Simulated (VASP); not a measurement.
# Mg4S3 (Pm) in VASP: a series of runs

The runs below take Mg4S3 through single point, with LDA.

Everything below comes from runs of VASP 6.6.1. Logs are shortened: lines on timing, memory, paths and dates and some standing lists are left out, and cuts for length are marked.

**1. The cell of the first run**

It takes space group Pm (No. 6, monoclinic). The conventional cell has a = 6.432 Å, b = 4.035 Å, c = 6.988 Å, α = 90.00°, β = 90.00°, γ = 90.00°. Mg (site symmetry m) has 2 S at 2.45 to 2.47 Å within 3.2 Å. Within 3.2 Å of Mg (site symmetry m) lie 3 S at 2.45 Å. Mg (site symmetry m) has 3 S at 2.45 to 2.47 Å within 3.2 Å. Within 3.2 Å of Mg (site symmetry m) lie 4 S at 2.44 to 2.47 Å. S (site symmetry m) has 4 Mg at 2.44 to 2.47 Å within 3.2 Å. Within 3.2 Å of S (site symmetry m) lie 4 Mg at 2.45 to 2.47 Å. S (site symmetry m) has 4 Mg at 2.45 to 2.47 Å within 3.2 Å.

**2. Single point, LDA**

INCAR

```
  PREC = Accurate
  ENCUT = 520
  EDIFF = 1E-6
  ISMEAR = 0
  SIGMA = 0.1
  LREAL = False
  LASPH = True
  NELM = 120
  ALGO = Normal
  ISIF = 2
  LWAVE = False
  LCHARG = False
  GGA = CA
  NBANDS = 22
  GGA_COMPAT = False
```

KPOINTS

```
Automatic mesh
0
Gamma
  3 3 2
```

POSCAR

```
Mg4S3
1.0
    8.0692440000      0.0000000000      0.0000000000
   -2.0173110000      3.4940850000      0.0000000000
    0.0000000000      0.0000000000      6.4322940000
Mg S
4 3
Direct
    0.3333333333      0.3333333333      0.4957550137
    0.1666666667      0.6666666667      0.9957550137
    0.8333333333      0.3333333333      0.4957550137
    0.6666666667      0.6666666667      0.9957550137
    0.3350411822      0.3350410766      0.8795168567
    0.6666666667      0.6666666667      0.3792440147
    0.8333333333      0.3333333333      0.8792440147
```

Potentials or basis: VASP PAW LDA potentials, release 64 (Mg, S).

On the command line:

```
> cat potpaw_LDA.64/Mg/POTCAR potpaw_LDA.64/S/POTCAR > POTCAR
> mpirun -np 1 vasp_std > vasp.out
```

OUTCAR:

```text
PREC = Accurate
   ENCUT = 520
   EDIFF = 1E-6
   ISMEAR = 0
   LREAL = False
   LASPH = True
   NELM = 120
   ISIF = 2
   GGA = CA

 ion  position               nearest neighbor table
   1  0.333  0.333  0.496-   6 2.45   5 2.47
   2  0.167  0.667  0.996-   7 2.45   5 2.45   5 2.45
   3  0.833  0.333  0.496-   6 2.45   6 2.45   7 2.47
   4  0.667  0.667  0.996-   5 2.44   7 2.45   7 2.45   6 2.47
   5  0.335  0.335  0.880-   4 2.44   2 2.45   2 2.45   1 2.47
   6  0.667  0.667  0.379-   3 2.45   3 2.45   1 2.45   4 2.47
   7  0.833  0.333  0.879-   4 2.45   4 2.45   2 2.45   3 2.47

  Warning from LATTYP: Monoclinic adjustment (A1->A3, A2->A1, A3->A2)!
  LATTYP: Found a simple orthorhombic cell.
 ALAT       =     4.0346218730
 B/A-ratio  =     1.5942743093
 C/A-ratio  =     1.7320508439

  Lattice vectors:

 A1 = (  -2.0173110000,   3.4940850000,   0.0000000000)
 A2 = (   0.0000000000,   0.0000000000,   6.4322940000)
 A3 = (   6.0519330000,   3.4940850000,   0.0000000000)

Analysis of symmetry for initial positions (statically):
=====================================================================
 Subroutine PRICEL returns:
 Original cell was already a primitive cell.

 Routine SETGRP: Setting up the symmetry group for a
 simple orthorhombic supercell.

 Subroutine GETGRP returns: Found  2 space group operations
 (whereof  2 operations were pure point group operations)
 out of a pool of  8 trial point group operations.

The static configuration has the point symmetry C_1h.

Analysis of symmetry for dynamics (positions and initial velocities):
=====================================================================
 Subroutine PRICEL returns:
 Original cell was already a primitive cell.

 Routine SETGRP: Setting up the symmetry group for a
 simple orthorhombic supercell.

 Subroutine GETGRP returns: Found  2 space group operations
 (whereof  2 operations were pure point group operations)
 out of a pool of  8 trial point group operations.

The dynamic configuration has the point symmetry C_1h.

 Subroutine INISYM returns: Found  2 space group operations
 (whereof  2 operations are pure point group operations),
 and found     1 'primitive' translations

----------------------------------------------------------------------------------------

                                     Primitive cell

  volume of cell :     181.3561

  direct lattice vectors                    reciprocal lattice vectors
     8.069244000  0.000000000  0.000000000     0.123927347  0.071549490  0.000000000
    -2.017311000  3.494085000  0.000000000     0.000000000  0.286197960  0.000000000
     0.000000000  0.000000000  6.432294000     0.000000000  0.000000000  0.155465531

  length of vectors
     8.069244000  4.034621873  6.432294000     0.143098976  0.286197960  0.155465531

  position of ions in fractional coordinates (direct lattice)
     0.333333333  0.333333333  0.495755014
     0.166666667  0.666666667  0.995755014
     0.833333333  0.333333333  0.495755014
     0.666666667  0.666666667  0.995755014
     0.335041182  0.335041077  0.879516857
     0.666666667  0.666666667  0.379244015
     0.833333333  0.333333333  0.879244015

  ion indices of the primitive-cell ions
   primitive index   ion index
                 1           1
                 2           2
                 3           3
                 4           4
                 5           5
                 6           6
                 7           7

----------------------------------------------------------------------------------------

 KPOINTS: Automatic mesh

Automatic generation of k-mesh.
 Grid dimensions read from file:
 generate k-points for:    3    3    2

 Generating k-lattice:

  Cartesian coordinates                     Fractional coordinates (reciprocal lattice)
     0.041309116  0.023849830  0.000000000     0.333333333  0.000000000  0.000000000
     0.000000000  0.095399320  0.000000000     0.000000000  0.333333333  0.000000000
     0.000000000  0.000000000  0.077732765     0.000000000  0.000000000  0.500000000

  Length of vectors
     0.047699659  0.095399320  0.077732765

  Shift w.r.t. Gamma in fractional coordinates (k-lattice)
     0.000000000  0.000000000  0.000000000

 Subroutine IBZKPT returns following result:
 ===========================================

 Found      8 irreducible k-points:

 Following reciprocal coordinates:
            Coordinates               Weight
  0.000000  0.000000  0.000000      1.000000
  0.333333  0.000000  0.000000      2.000000
  0.000000  0.333333  0.000000      4.000000
 -0.333333  0.333333  0.000000      2.000000
  0.000000  0.000000  0.500000      1.000000
  0.333333  0.000000  0.500000      2.000000
  0.000000  0.333333  0.500000      4.000000
 -0.333333  0.333333  0.500000      2.000000
   k-points           NKPTS =      8   k-points in BZ     NKDIM =      8   number of bands    NBANDS=     22
   number of dos      NEDOS =    301   number of ions     NIONS =      7
   total plane-waves  NPLWV =  86400
   dimension x,y,z NGX =    60 NGY =   30 NGZ =   48
   dimension x,y,z NGXF=   120 NGYF=   60 NGZF=   96
   ions per type =               4   3
   NGX,Y,Z   is equivalent  to a cutoff of  12.36, 12.36, 12.41 a.u.
   NGXF,Y,Z  is equivalent  to a cutoff of  24.72, 24.72, 24.81 a.u.
 SYSTEM =  unknown system
   PREC   = accura    normal or accurate (medium, high low for compatibility)
   ISTART =      0    job   : 0-new  1-cont  2-samecut
   ICHARG =      2    charge: 1-file 2-atom 10-const
   ISPIN  =      1    spin polarized calculation?
   LNONCOLLINEAR =      F non collinear calculations
   LSORBIT =      F    spin-orbit coupling
   LASPH  =      T    aspherical Exc in radial PAW
   ENCUT  =  520.0 eV  38.22 Ry    6.18 a.u.  15.00  7.50 11.96*2*pi/ulx,y,z
   NELM   =    120;   NELMIN=  2; NELMDL= -5     # of ELM steps
   EDIFF  = 0.1E-05   stopping-criterion for ELM
   LREAL  =      F    real-space projection
   EDIFFG = 0.1E-04   stopping-criterion for IOM
   NSW    =      0    number of steps for IOM
   IBRION =     -1    ionic relax: 0-MD 1-quasi-New 2-CG
   NFREE  =      0    steps in history (QN), initial steepest desc. (CG)
   ISIF   =      2    stress and relaxation
   ISYM   =      2    0-nonsym 1-usesym 2-fastsym
   POTIM  = 0.5000    time-step for ionic-motion
   TEBEG  =    0.0;   TEEND  =   0.0 temperature during run
   PSTRESS=    0.0 pullay stress
   NELECT =      26.0000    total number of electrons
   NUPDOWN=      -1.0000    fix difference up-down
   EMIN   =  10.00;   EMAX   =-10.00  energy-range for DOS
   EFERMI =   0.00;   METHOD = LEGACY
   ISMEAR =     0;   SIGMA  =   0.10  broadening in eV -4-tet -1-fermi 0-gaus
   EFERMI_NEDOS =   21; number of points for ismear=-14 and -15
   IALGO  =     38    algorithm
   IMIX   =      4    mixing-type and parameters
     AMIX     =   0.40;   BMIX     =  1.00
     AMIX_MAG =   1.60;   BMIX_MAG =  1.00
  volume/ion in A,a.u.               =      25.91       174.84
  Fermi-wavevector in a.u.,A,eV,Ry     =   0.856818  1.619151  9.988540  0.734137
  Thomas-Fermi vector in A             =   1.973777
   LORBIT       =      0    0 simple, 1 ext, 2 COOP (PROOUT), +10 PAW based schemes
   GGA     = CA    functional components
   LHFCALC =     F    Hartree Fock is set to
   AEXX    =    0.0000 exact exchange contribution
   IVDW    =     0    specifies the selected vdW correction
   LEPSILON=     F    determine dielectric tensor
   LRPA    =     F    only Hartree local field effects (RPA)
 non-spin polarized calculation
 Gauss-broadening in eV      SIGMA  =   0.10
  energy-cutoff  :      520.00
  volume of cell :      181.36
 maximum number of plane-waves:      4906
   NGX = 29   NGY = 15   NGZ = 23

 number of electron      26.0000005 magnetization

 Free energy of the ion-electron system (eV)
  ---------------------------------------------------
  ext. energy  EPLUGINS =         0.00000000
  ---------------------------------------------------
  free energy    TOTEN  =       -28.39266825 eV

  energy without entropy =      -28.39266825  energy(sigma->0) =      -28.39266825

 E-fermi :   2.6891     XC(G=0):  -8.2502

 val. band max:        2.2099886009   @ k =   0.0000   0.3333   0.5000
 cond. band min:       3.4663698669   @ k =   0.0000   0.0000   0.5000
 fundamental gap:      1.2563812660
 Fermi energy:         2.6891138319

 k-point     1 :       0.0000    0.0000    0.0000
  band No.  band energies     occupation
      1     -11.1588      2.00000
      2     -10.6092      2.00000
      3     -10.4668      2.00000
      4      -2.9434      2.00000
      5      -2.8496      2.00000
      6      -1.8393      2.00000
[... 14 lines left out ...]
     21       7.6576      0.00000
     22       7.7867      0.00000

 k-point     2 :       0.3333    0.0000    0.0000
  band No.  band energies     occupation
      1     -11.0767      2.00000
      2     -10.7230      2.00000
      3     -10.4532      2.00000
      4      -2.8064      2.00000
      5      -2.4410      2.00000
      6      -2.0031      2.00000
[... 14 lines left out ...]
     21       7.6950      0.00000
     22       7.9504      0.00000

 k-point     3 :       0.0000    0.3333    0.0000
  band No.  band energies     occupation
      1     -10.7899      2.00000
      2     -10.5635      2.00000
      3     -10.3906      2.00000
      4      -2.6873      2.00000
      5      -2.4279      2.00000
      6      -2.1948      2.00000
[... 14 lines left out ...]
     21       7.1041      0.00000
     22       7.7044      0.00000
[... 76 lines left out ...]
 k-point     7 :       0.0000    0.3333    0.5000
  band No.  band energies     occupation
      1     -10.6555      2.00000
      2     -10.5587      2.00000
      3     -10.5307      2.00000
      4      -2.8661      2.00000
      5      -2.6387      2.00000
      6      -2.4569      2.00000
[... 14 lines left out ...]
     21       7.0084      0.00000
     22       7.5454      0.00000

 k-point     8 :      -0.3333    0.3333    0.5000
  band No.  band energies     occupation
      1     -10.7161      2.00000
      2     -10.5599      2.00000
      3     -10.4671      2.00000
      4      -2.7218      2.00000
      5      -2.6368      2.00000
      6      -2.1338      2.00000
[... 14 lines left out ...]
     21       6.9311      0.00000
     22       7.1129      0.00000

------------------------ aborting loop because EDIFF is reached ----------------------------------------

  FORCE on cell =-STRESS in cart. coord.  units (eV):
  Direction    XX          YY          ZZ          XY          YZ          ZX
  --------------------------------------------------------------------------------------
  -------------------------------------------------------------------------------------
  Total       -3.6117332     -3.7168777     -3.7486074      0.0910581      0.0064562      0.0111825
  in kB      -31.9075929    -32.8364847    -33.1167984      0.8044462      0.0570368      0.0987906
  external PRESSURE =     -32.6202920 kB  Pullay stress =       0.0000000 kB

 VOLUME and BASIS-vectors are now :
 -----------------------------------------------------------------------------
  energy-cutoff  :      520.00
  volume of cell :      181.36
      direct lattice vectors                 reciprocal lattice vectors
     8.069244000  0.000000000  0.000000000     0.123927347  0.071549490  0.000000000
    -2.017311000  3.494085000  0.000000000     0.000000000  0.286197960  0.000000000
     0.000000000  0.000000000  6.432294000     0.000000000  0.000000000  0.155465531

 POSITION                                       TOTAL-FORCE (eV/Angst)
 -----------------------------------------------------------------------------------
      2.01731      1.16469      3.18884        -0.500440     -0.288929     -0.333623
      0.00000      2.32939      6.40499         0.012962      0.007483      0.401879
      6.05193      1.16469      3.18884         0.396436      0.228883     -0.081998
      4.03462      2.32939      6.40499         0.045824      0.026456      0.084305
      2.02765      1.17066      5.65731        -0.001234     -0.000713     -0.001893
      4.03462      2.32939      2.43941         0.053587      0.030939     -0.026557
      6.05193      1.16469      5.65556        -0.007134     -0.004119     -0.042114
 -----------------------------------------------------------------------------------
    total drift:                               -0.000200      0.000178      0.000116

  FREE ENERGIE OF THE ION-ELECTRON SYSTEM (eV)
  ---------------------------------------------------
  free  energy   TOTEN  =       -28.3926682498 eV

  energy  without entropy=      -28.3926682498  energy(sigma->0) =      -28.39266825
```

It took 31 s on 1 thread of Intel Xeon 8481C, shared host; peak memory 0.22 GiB.

What came out:

```yaml
Free_energy: -28.3927 eV
Pressure: -3.3 GPa
Largest_force: 0.667 eV/Å
Band_gap_on_the_k_mesh: 1.26 eV
```

Forces on the atoms (eV/Å):
```
Mg  -0.500 -0.289 -0.334
Mg   0.013  0.007  0.402
Mg   0.396  0.229 -0.082
Mg   0.046  0.026  0.084
S   -0.001 -0.001 -0.002
S    0.054  0.031 -0.027
S   -0.007 -0.004 -0.042
```

Levels at points of the mesh, in eV from the valence-band top:
| k point | band 10 | band 11 | band 12 | band 13 | band 14 | band 15 | band 16 | band 17 |
| --- | --- | --- | --- | --- | --- | --- | --- | --- |
| (0.00, 0.00, 0.00) | -2.62 | -2.55 | -2.44 | -1.62 | 1.97 | 2.23 | 2.43 | 2.67 |
| (0.00, 0.00, 0.50) | -2.81 | -2.56 | -2.55 | -0.66 | 1.26 | 2.40 | 2.48 | 3.54 |

Caveat: the k points lie up to 0.52 Å⁻¹ apart.

**3. Single point, LDA**

INCAR

```
PREC = Accurate ; ENCUT = 520
EDIFF = 1E-6 ; ISMEAR = 0
SIGMA = 0.1 ; LREAL = F
LASPH = T ; NELM = 120
ALGO = Normal ; ISIF = 2
LWAVE = F ; LCHARG = F
NBANDS = 22 ; GGA_COMPAT = F
```

KPOINTS

```
regular mesh
0
Gamma
  3 3 2
```

POSCAR: that of step 2 with these lines changed.

```diff
@@ -12,3 +12,3 @@
     0.6666666667      0.6666666667      0.9957550137
-    0.3350411822      0.3350410766      0.8795168567
+    0.2980680460      0.7981906565      0.6661351300
     0.6666666667      0.6666666667      0.3792440147
```

Potentials or basis: VASP PAW LDA potentials, release 64 (Mg, S).

On the command line:

```
> cat potpaw_LDA.64/Mg/POTCAR potpaw_LDA.64/S/POTCAR > POTCAR
> mpirun -np 1 vasp_std > vasp.out
```

OUTCAR:

```text
PREC = Accurate
   ENCUT = 520
   EDIFF = 1E-6
   ISMEAR = 0
   LREAL = F
   LASPH = T
   NELM = 120
   ISIF = 2

 ion  position               nearest neighbor table
   1  0.333  0.333  0.496-   5 2.31   5 2.31   6 2.45
   2  0.167  0.667  0.996-   5 2.31   7 2.45
   3  0.833  0.333  0.496-   6 2.45   6 2.45   7 2.47
   4  0.667  0.667  0.996-   7 2.45   7 2.45   6 2.47
   5  0.298  0.798  0.666-   1 2.31   1 2.31   2 2.31
   6  0.667  0.667  0.379-   3 2.45   3 2.45   1 2.45   4 2.47
   7  0.833  0.333  0.879-   4 2.45   4 2.45   2 2.45   3 2.47

  Warning from LATTYP: Monoclinic adjustment (A1->A3, A2->A1, A3->A2)!
  LATTYP: Found a simple orthorhombic cell.
 ALAT       =     4.0346218730
 B/A-ratio  =     1.5942743093
 C/A-ratio  =     1.7320508439

  Lattice vectors:

 A1 = (  -2.0173110000,   3.4940850000,   0.0000000000)
 A2 = (   0.0000000000,   0.0000000000,   6.4322940000)
 A3 = (   6.0519330000,   3.4940850000,   0.0000000000)

Analysis of symmetry for initial positions (statically):
[... 168 lines left out ...]
 E-fermi :   2.6714     XC(G=0):  -8.2520

 val. band max:        2.5210163035   @ k =   0.0000   0.3333   0.5000
 cond. band min:       2.7773341456   @ k =   0.0000   0.0000   0.5000
 fundamental gap:      0.2563178421
 Fermi energy:         2.6713938768

 k-point     1 :       0.0000    0.0000    0.0000
  band No.  band energies     occupation
      1     -11.1343      2.00000
      2     -10.5001      2.00000
      3     -10.3810      2.00000
      4      -2.7476      2.00000
      5      -2.6853      2.00000
      6      -1.7984      2.00000
[... 239 lines left out ...]
     21       7.0262      0.00000
     22       7.8832      0.00000

------------------------ aborting loop because EDIFF is reached ----------------------------------------

  FORCE on cell =-STRESS in cart. coord.  units (eV):
  Direction    XX          YY          ZZ          XY          YZ          ZX
  --------------------------------------------------------------------------------------
  -------------------------------------------------------------------------------------
  Total       -2.2764905     -2.2913240     -1.4437944      0.0158554     -0.6063201     -1.0371500
  in kB      -20.1114893    -20.2425348    -12.7550964      0.1400734     -5.3564906     -9.1626257
  external PRESSURE =     -17.7030402 kB  Pullay stress =       0.0000000 kB

 VOLUME and BASIS-vectors are now :
 -----------------------------------------------------------------------------
  energy-cutoff  :      520.00
  volume of cell :      181.36
      direct lattice vectors                 reciprocal lattice vectors
     8.069244000  0.000000000  0.000000000     0.123927347  0.071549490  0.000000000
    -2.017311000  3.494085000  0.000000000     0.000000000  0.286197960  0.000000000
     0.000000000  0.000000000  6.432294000     0.000000000  0.000000000  0.155465531

 POSITION                                       TOTAL-FORCE (eV/Angst)
 -----------------------------------------------------------------------------------
      2.01731      1.16469      3.18884         0.028608      0.022641     -1.187515
      0.00000      2.32939      6.40499         0.004404      0.002394      1.081973
      6.05193      1.16469      3.18884        -0.022361     -0.012833      0.133454
      4.03462      2.32939      6.40499         0.030829      0.017749      0.277122
      0.79499      2.78895      4.28478         0.008136     -0.001314     -0.000154
      4.03462      2.32939      2.43941         0.538584      0.311098     -0.181386
      6.05193      1.16469      5.65556        -0.588199     -0.339735     -0.123494
 -----------------------------------------------------------------------------------
    total drift:                                0.000048      0.000022      0.000178

  FREE ENERGIE OF THE ION-ELECTRON SYSTEM (eV)
  ---------------------------------------------------
  free  energy   TOTEN  =       -27.1889430485 eV

  energy  without entropy=      -27.1866092306  energy(sigma->0) =      -27.18777614
```

OSZICAR:

```text
N       E                     dE             d eps       ncg     rms          rms(c)
DAV:   1     0.107106402786E+03    0.10711E+03   -0.93821E+03   440   0.929E+02
DAV:   2    -0.156811786782E+02   -0.12279E+03   -0.11626E+03   572   0.150E+02
DAV:   3    -0.293180573311E+02   -0.13637E+02   -0.13579E+02   560   0.539E+01
DAV:   4    -0.295503294849E+02   -0.23227E+00   -0.23214E+00   556   0.859E+00
DAV:   5    -0.295548801124E+02   -0.45506E-02   -0.45504E-02   632   0.124E+00    0.858E+00
DAV:   6    -0.274407871913E+02    0.21141E+01   -0.42784E+00   494   0.765E+00    0.660E+00
DAV:   7    -0.272205808271E+02    0.22021E+00   -0.93098E-01   554   0.352E+00    0.357E+00
DAV:   8    -0.271918247361E+02    0.28756E-01   -0.79040E-02   554   0.122E+00    0.347E-01
DAV:   9    -0.271888851839E+02    0.29396E-02   -0.12060E-02   556   0.481E-01    0.280E-01
DAV:  10    -0.271890420478E+02   -0.15686E-03   -0.20462E-03   560   0.196E-01    0.113E-01
DAV:  11    -0.271889543359E+02    0.87712E-04   -0.26365E-04   548   0.912E-02    0.619E-02
DAV:  12    -0.271889482053E+02    0.61306E-05   -0.52021E-05   570   0.316E-02    0.326E-02
DAV:  13    -0.271889433411E+02    0.48642E-05   -0.18699E-05   554   0.176E-02    0.116E-02
DAV:  14    -0.271889430485E+02    0.29259E-06   -0.21316E-06   462   0.634E-03
   1 F= -.27188943E+02 E0= -.27187776E+02  d E =-.233382E-02
```

It took 28 s on 1 thread of Intel Xeon 8481C, shared host; peak memory 0.23 GiB.

Results:

| Item | Value |
| --- | --- |
| Free energy | -27.1889 eV |
| Pressure | -1.8 GPa |
| Largest force | 1.188 eV/Å |
| Band gap on the k mesh | 0.26 eV |

Forces in eV/Å, atoms in the order of the input:
```
Mg   0.029  0.023 -1.188
Mg   0.004  0.002  1.082
Mg  -0.022 -0.013  0.133
Mg   0.031  0.018  0.277
S    0.008 -0.001  0.000
S    0.539  0.311 -0.181
S   -0.588 -0.340 -0.123
```

Caveat: the k points lie up to 0.52 Å⁻¹ apart; forces of over 1 eV/Å act on the atoms, so gaps and moduli don't describe the material at rest. A k mesh can miss the band edges.

(Part 1 of 2 ends here.)
